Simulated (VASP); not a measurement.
Input of a VASP 6.6.1 run:

Contents of POSCAR:

```
Te2Pb
1.0
    0.0000000000      3.7966139269      3.7966139269
    3.7966139269      0.0000000000      3.7966139269
    3.7966139269      3.7966139269      0.0000000000
Pb Te
1 2
Direct
   -0.0127459628      0.0053359389      0.0002087386
    0.2850175237      0.2572166986      0.2421379992
    0.7356793590      0.7341190212      0.7575230338
```

INCAR.step1

```
SYSTEM = Te2Pb
  PREC = Accurate
  ENCUT = 520
  ISMEAR = -1
  SIGMA = 0.146
  LREAL = .FALSE.
  LASPH = .TRUE.
  NELM = 80
  NBANDS = 20
  GGA = PE
  ALGO = Normal
  EDIFF = 1E-4
  LWAVE = .TRUE.
  LCHARG = .FALSE.
```

INCAR.step2

```
SYSTEM = Te2Pb
  PREC = Accurate
  ENCUT = 520
  EDIFF = 1E-6
  ISMEAR = -1
  SIGMA = 0.146
  LREAL = .FALSE.
  LASPH = .TRUE.
  NELM = 80
  ALGO = Normal
  ISIF = 2
  LWAVE = .FALSE.
  LCHARG = .FALSE.
  METAGGA = R2SCAN
  LMIXTAU = .TRUE.
  NBANDS = 20
  ISTART = 1
```

File KPOINTS:

```
Automatic mesh
0
G
  4 4 4
  0 0 0
```

Potentials or basis: VASP PAW PBE potentials, release 64 (Pb_d, Te).

Run with:

```console
$ cat potpaw_PBE.64/Pb_d/POTCAR potpaw_PBE.64/Te/POTCAR > POTCAR
$ cp INCAR.step1 INCAR
$ mpirun -np 1 vasp_std > vasp.out
$ cp INCAR.step2 INCAR
$ mpirun -np 1 vasp_std > vasp.out
```

Task: What does it give for the band gap on the k mesh?

Result: Zero (band 13 reaches 5.32 eV, above the bottom of band 14 at 3.96 eV).

Task: Estimate the largest force.

Result: 0.461 eV/Å.

Stress tensor (GPa, compression positive):
```
 1.10 -1.76 -0.83
-1.76  0.84  0.14
-0.83  0.14  0.01
```

Caveat: the PAW data sets were made with another functional, which shifts forces and pressure a little; spin-orbit coupling is left out, which moves the levels of the heavy elements.

The r2SCAN single point behind this (3 atoms in its input) took 2.9 min of wall time on one MPI rank of AMD EPYC 9R45 (Zen 5). The host was shared with other jobs, which can slow a run.
